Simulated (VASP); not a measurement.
# W in VASP: single point with PBE

Aim: the single point of W with PBE.

All numbers are computed with VASP 6.6.1; they aren't measurements. Logs are shortened: lines on timing, memory, paths and dates and some standing lists are left out, and cuts for length are marked.

## Step 1: The cell of the first run

The cell holds a slab with vacuum, 4 atoms: a = 3.229 Å, b = 3.229 Å, c = 25.118 Å, α = 90.00°, β = 90.00°, γ = 90.00°.

## Step 2: Single point, PBE

The input, INCAR:

```
PREC = Accurate
ENCUT = 400
EDIFF = 1E-6
ISMEAR = 1
SIGMA = 0.1
LREAL = False
LASPH = True
NELM = 120
ALGO = Normal
ISIF = 2
LWAVE = False
LCHARG = False
LDIPOL = True
IDIPOL = 3
DIPOL = 0.5 0.5 0.649
GGA = PE
NBANDS = 36
GGA_COMPAT = False
NELMDL = -8
```

The input, KPOINTS:

```
Automatic mesh
0
Gamma
  10 10 1
```

The input, POSCAR:

```
W
1.0
    3.2288346157      0.0000000000      0.0000000000
    0.0000000000      3.2288346157      0.0000000000
    0.0000000000      0.0000000000     25.1184629483
W
4
Direct
    0.0000000000      0.0000000000      0.5629138703
    0.5000000000      0.5000000000      0.6140609920
    0.0000000000      0.0000000000      0.6838022931
    0.5000000000      0.5000000000      0.7349494771
```

Potentials or basis: VASP PAW PBE potentials, release 64 (W_sv).

Launch:

```
$ cat potpaw_PBE.64/W_sv/POTCAR > POTCAR
$ mpirun -np 1 vasp_std > vasp.out
```

OUTCAR:

```text
PREC = Accurate
   ENCUT = 400
   EDIFF = 1E-6
   ISMEAR = 1
   LREAL = False
   LASPH = True
   NELM = 120
   ISIF = 2
   GGA = PE
   NELMDL = -8

 ion  position               nearest neighbor table
   1  0.000  0.000  0.563-   2 2.62   2 2.62   2 2.62   2 2.62   3 3.04
   2  0.500  0.500  0.614-   1 2.62   1 2.62   1 2.62   1 2.62   3 2.88   3 2.88   3 2.88   3 2.88
                             4 3.04
   3  0.000  0.000  0.684-   4 2.62   4 2.62   4 2.62   4 2.62   2 2.88   2 2.88   2 2.88   2 2.88
                             1 3.04
   4  0.500  0.500  0.735-   3 2.62   3 2.62   3 2.62   3 2.62   2 3.04

  LATTYP: Found a simple tetragonal cell.
 ALAT       =     3.2288346157
 C/A-ratio  =     7.7794207316

  Lattice vectors:

 A1 = (   3.2288346157,   0.0000000000,   0.0000000000)
 A2 = (   0.0000000000,   3.2288346157,   0.0000000000)
 A3 = (   0.0000000000,   0.0000000000,  25.1184629483)

Analysis of symmetry for initial positions (statically):
=====================================================================
 Subroutine PRICEL returns:
 Original cell was already a primitive cell.

 Routine SETGRP: Setting up the symmetry group for a
 simple tetragonal supercell.

 Subroutine GETGRP returns: Found 16 space group operations
 (whereof  8 operations were pure point group operations)
 out of a pool of 16 trial point group operations.

The static configuration has the point symmetry C_4v.
 The point group associated with its full space group is D_4h.

Analysis of symmetry for dynamics (positions and initial velocities):
=====================================================================
 Subroutine PRICEL returns:
 Original cell was already a primitive cell.

 Routine SETGRP: Setting up the symmetry group for a
 simple tetragonal supercell.

 Subroutine GETGRP returns: Found 16 space group operations
 (whereof  8 operations were pure point group operations)
 out of a pool of 16 trial point group operations.

The dynamic configuration has the point symmetry C_4v.
 The point group associated with its full space group is D_4h.

 Subroutine INISYM returns: Found 16 space group operations
 (whereof  8 operations are pure point group operations),
 and found     1 'primitive' translations

----------------------------------------------------------------------------------------

                                     Primitive cell

  volume of cell :     261.8693

  direct lattice vectors                    reciprocal lattice vectors
     3.228834616  0.000000000  0.000000000     0.309709266  0.000000000  0.000000000
     0.000000000  3.228834616  0.000000000     0.000000000  0.309709266  0.000000000
     0.000000000  0.000000000 25.118462948     0.000000000  0.000000000  0.039811353

  length of vectors
     3.228834616  3.228834616 25.118462948     0.309709266  0.309709266  0.039811353

  position of ions in fractional coordinates (direct lattice)
     0.000000000  0.000000000  0.562913870
     0.500000000  0.500000000  0.614060992
     0.000000000  0.000000000  0.683802293
     0.500000000  0.500000000  0.734949477

  ion indices of the primitive-cell ions
   primitive index   ion index
                 1           1
                 2           2
                 3           3
                 4           4

----------------------------------------------------------------------------------------

 KPOINTS: Automatic mesh

Automatic generation of k-mesh.
 Grid dimensions read from file:
 generate k-points for:   10   10    1

 Generating k-lattice:

  Cartesian coordinates                     Fractional coordinates (reciprocal lattice)
     0.030970927  0.000000000  0.000000000     0.100000000  0.000000000  0.000000000
     0.000000000  0.030970927  0.000000000     0.000000000  0.100000000  0.000000000
     0.000000000  0.000000000  0.039811353     0.000000000  0.000000000  1.000000000

  Length of vectors
     0.030970927  0.030970927  0.039811353

  Shift w.r.t. Gamma in fractional coordinates (k-lattice)
     0.000000000  0.000000000  0.000000000

 Subroutine IBZKPT returns following result:
 ===========================================

 Found     21 irreducible k-points:

 Following reciprocal coordinates:
            Coordinates               Weight
  0.000000  0.000000  0.000000      1.000000
  0.100000  0.000000  0.000000      4.000000
  0.200000  0.000000  0.000000      4.000000
  0.300000  0.000000  0.000000      4.000000
  0.400000  0.000000  0.000000      4.000000
  0.500000  0.000000  0.000000      2.000000
[... 13 lines left out ...]
  0.500000  0.400000  0.000000      4.000000
  0.500000  0.500000  0.000000      1.000000
   k-points           NKPTS =     21   k-points in BZ     NKDIM =     21   number of bands    NBANDS=     36
   number of dos      NEDOS =    301   number of ions     NIONS =      4
   total plane-waves  NPLWV =  96768
   dimension x,y,z NGX =    24 NGY =   24 NGZ =  168
   dimension x,y,z NGXF=    48 NGYF=   48 NGZF=  336
   ions per type =               4
   NGX,Y,Z   is equivalent  to a cutoff of  12.36, 12.36, 11.12 a.u.
   NGXF,Y,Z  is equivalent  to a cutoff of  24.71, 24.71, 22.24 a.u.
 SYSTEM =  unknown system
   PREC   = accura    normal or accurate (medium, high low for compatibility)
   ISTART =      0    job   : 0-new  1-cont  2-samecut
   ICHARG =      2    charge: 1-file 2-atom 10-const
   ISPIN  =      1    spin polarized calculation?
   LNONCOLLINEAR =      F non collinear calculations
   LSORBIT =      F    spin-orbit coupling
   LASPH  =      T    aspherical Exc in radial PAW
   ENCUT  =  400.0 eV  29.40 Ry    5.42 a.u.   5.27  5.27 40.96*2*pi/ulx,y,z
   NELM   =    120;   NELMIN=  2; NELMDL= -8     # of ELM steps
   EDIFF  = 0.1E-05   stopping-criterion for ELM
   LREAL  =      F    real-space projection
   EDIFFG = 0.1E-04   stopping-criterion for IOM
   NSW    =      0    number of steps for IOM
   IBRION =     -1    ionic relax: 0-MD 1-quasi-New 2-CG
   NFREE  =      0    steps in history (QN), initial steepest desc. (CG)
   ISIF   =      2    stress and relaxation
   ISYM   =      2    0-nonsym 1-usesym 2-fastsym
   POTIM  = 0.5000    time-step for ionic-motion
   TEBEG  =    0.0;   TEEND  =   0.0 temperature during run
   PSTRESS=    0.0 pullay stress
   NELECT =      56.0000    total number of electrons
   NUPDOWN=      -1.0000    fix difference up-down
   EMIN   =  10.00;   EMAX   =-10.00  energy-range for DOS
   EFERMI =   0.00;   METHOD = LEGACY
   ISMEAR =     1;   SIGMA  =   0.10  broadening in eV -4-tet -1-fermi 0-gaus
   EFERMI_NEDOS =   21; number of points for ismear=-14 and -15
   IALGO  =     38    algorithm
   IMIX   =      4    mixing-type and parameters
     AMIX     =   0.40;   BMIX     =  1.00
     AMIX_MAG =   1.60;   BMIX_MAG =  1.00
  volume/ion in A,a.u.               =      65.47       441.80
  Fermi-wavevector in a.u.,A,eV,Ry     =   0.978985  1.850013 13.039977  0.958411
  Thomas-Fermi vector in A             =   2.109803
   LORBIT       =      0    0 simple, 1 ext, 2 COOP (PROOUT), +10 PAW based schemes
   GGA     = PE    functional components
   LHFCALC =     F    Hartree Fock is set to
   AEXX    =    0.0000 exact exchange contribution
   IVDW    =     0    specifies the selected vdW correction
   LEPSILON=     F    determine dielectric tensor
   LRPA    =     F    only Hartree local field effects (RPA)
 non-spin polarized calculation
 Methfessel and Paxton  Order N= 1 SIGMA  =   0.10
  energy-cutoff  :      400.00
  volume of cell :      261.87
 maximum number of plane-waves:      4793
 NGX is ok and might be reduce to    24
   NGX = 11   NGY = 11   NGZ = 81

 dipolmoment           0.000000      0.000000      0.000004 electrons x Angstroem

 number of electron      55.9999988 magnetization

 dipolmoment           0.000000      0.000000     -0.000015 electrons x Angstroem

 Free energy of the ion-electron system (eV)
  ---------------------------------------------------
  ext. energy  EPLUGINS =         0.00000000
  ---------------------------------------------------
  free energy    TOTEN  =       -46.74633373 eV

  energy without entropy =      -46.74676445  energy(sigma->0) =      -46.74647730

 E-fermi :  -0.3166     XC(G=0):  -4.2342

 val. band max:       -0.3647578583   @ k =   0.2000   0.0000   0.0000
 cond. band min:      -0.3060279489   @ k =   0.3000   0.3000   0.0000
 fundamental gap:      0.0587299093
 Fermi energy:        -0.3165727002

 k-point     1 :       0.0000    0.0000    0.0000
  band No.  band energies     occupation
      1     -74.1951      2.00000
      2     -74.1440      2.00000
      3     -73.9554      2.00000
      4     -73.9431      2.00000
      5     -38.6847      2.00000
      6     -38.6847      2.00000
[... 28 lines left out ...]
     35       1.9627      0.00000
     36       2.8729      0.00000

 k-point     2 :       0.1000    0.0000    0.0000
  band No.  band energies     occupation
      1     -74.1891      2.00000
      2     -74.1397      2.00000
      3     -73.9587      2.00000
      4     -73.9478      2.00000
      5     -38.7305      2.00000
      6     -38.6620      2.00000
[... 28 lines left out ...]
     35       2.0914      0.00000
     36       2.5165      0.00000

 k-point     3 :       0.2000    0.0000    0.0000
  band No.  band energies     occupation
      1     -74.1721      2.00000
      2     -74.1276      2.00000
      3     -73.9681      2.00000
      4     -73.9613      2.00000
      5     -38.8078      2.00000
      6     -38.7630      2.00000
[... 28 lines left out ...]
     35       2.4216      0.00000
     36       2.5062      0.00000

 k-point     4 :       0.3000    0.0000    0.0000
  band No.  band energies     occupation
      1     -74.1468      2.00000
      2     -74.1108      2.00000
      3     -73.9826      2.00000
      4     -73.9813      2.00000
      5     -38.8777      2.00000
      6     -38.8712      2.00000
[... 28 lines left out ...]
     35       2.4721      0.00000
     36       2.8484      0.00000

 k-point     5 :       0.4000    0.0000    0.0000
  band No.  band energies     occupation
      1     -74.1183      2.00000
      2     -74.0959      2.00000
      3     -74.0019      2.00000
      4     -73.9991      2.00000
      5     -38.9359      2.00000
      6     -38.9288      2.00000
[... 538 lines left out ...]
 k-point    19 :       0.4000    0.4000    0.0000
  band No.  band energies     occupation
      1     -74.0959      2.00000
      2     -74.0882      2.00000
      3     -74.0041      2.00000
      4     -74.0024      2.00000
      5     -38.9900      2.00000
      6     -38.9440      2.00000
[... 28 lines left out ...]
     35       2.6293      0.00000
     36       3.0573      0.00000

 k-point    20 :       0.5000    0.4000    0.0000
  band No.  band energies     occupation
      1     -74.0903      2.00000
      2     -74.0903      2.00000
      3     -74.0037      2.00000
      4     -74.0036      2.00000
      5     -38.9940      2.00000
      6     -38.9940      2.00000
[... 28 lines left out ...]
     35       2.9318      0.00000
     36       2.9318      0.00000

 k-point    21 :       0.5000    0.5000    0.0000
  band No.  band energies     occupation
      1     -74.0897      2.00000
      2     -74.0897      2.00000
      3     -74.0031      2.00000
      4     -74.0029      2.00000
      5     -39.0213      2.00000
      6     -39.0213      2.00000
[... 28 lines left out ...]
     35       2.7908      0.00000
     36       2.7909      0.00000

------------------------ aborting loop because EDIFF is reached ----------------------------------------

 vacuum level on the upper side and lower side of the slab       (xc-potential included)        -0.009        -0.009

  FORCE on cell =-STRESS in cart. coord.  units (eV):
  Direction    XX          YY          ZZ          XY          YZ          ZX
  --------------------------------------------------------------------------------------
  -------------------------------------------------------------------------------------
  Total       -2.3425082     -2.3425082      0.1284826      0.0000000      0.0000000      0.0000000
  in kB      -14.3320081    -14.3320081      0.7860862      0.0000000      0.0000000      0.0000000
  external PRESSURE =      -9.2926433 kB  Pullay stress =       0.0000000 kB

 VOLUME and BASIS-vectors are now :
 -----------------------------------------------------------------------------
  energy-cutoff  :      400.00
  volume of cell :      261.87
      direct lattice vectors                 reciprocal lattice vectors
     3.228834616  0.000000000  0.000000000     0.309709266  0.000000000  0.000000000
     0.000000000  3.228834616  0.000000000     0.000000000  0.309709266  0.000000000
     0.000000000  0.000000000 25.118462948     0.000000000  0.000000000  0.039811353

 POSITION                                       TOTAL-FORCE (eV/Angst)
 -----------------------------------------------------------------------------------
      0.00000      0.00000     14.13953        -0.000000      0.000000     -0.051806
      1.61442      1.61442     15.42427         0.000000      0.000000      0.025659
      0.00000      0.00000     17.17606        -0.000000     -0.000000     -0.025659
      1.61442      1.61442     18.46080        -0.000000     -0.000000      0.051806
 -----------------------------------------------------------------------------------
    total drift:                                0.000000      0.000000     -0.003830

  FREE ENERGIE OF THE ION-ELECTRON SYSTEM (eV)
  ---------------------------------------------------
  free  energy   TOTEN  =       -46.7463337279 eV

  energy  without entropy=      -46.7467644519  energy(sigma->0) =      -46.74647730

 vacuum level on the upper side and lower side of the slab         3.769         3.769
```

Run time: 2.9 min. Hardware: 1 thread of AMD EPYC 7R43 (Zen 3), shared host; peak memory 0.29 GiB.

What came out:

```yaml
Free_energy: -46.7463 eV
Largest_force: 0.052 eV/Å
Band_gap_on_the_k_mesh: zero (bands 28 and 29 overlap by 1.31 eV)
```

Forces in eV/Å, atoms in the order of the input:
```
W    0.000  0.000 -0.052
W    0.000  0.000  0.026
W    0.000  0.000 -0.026
W    0.000  0.000  0.052
```

Caveat: spin-orbit coupling is left out, which moves the levels of the heavy elements.

The gap in the log of VASP goes by the Fermi energy; the results here count the filled bands.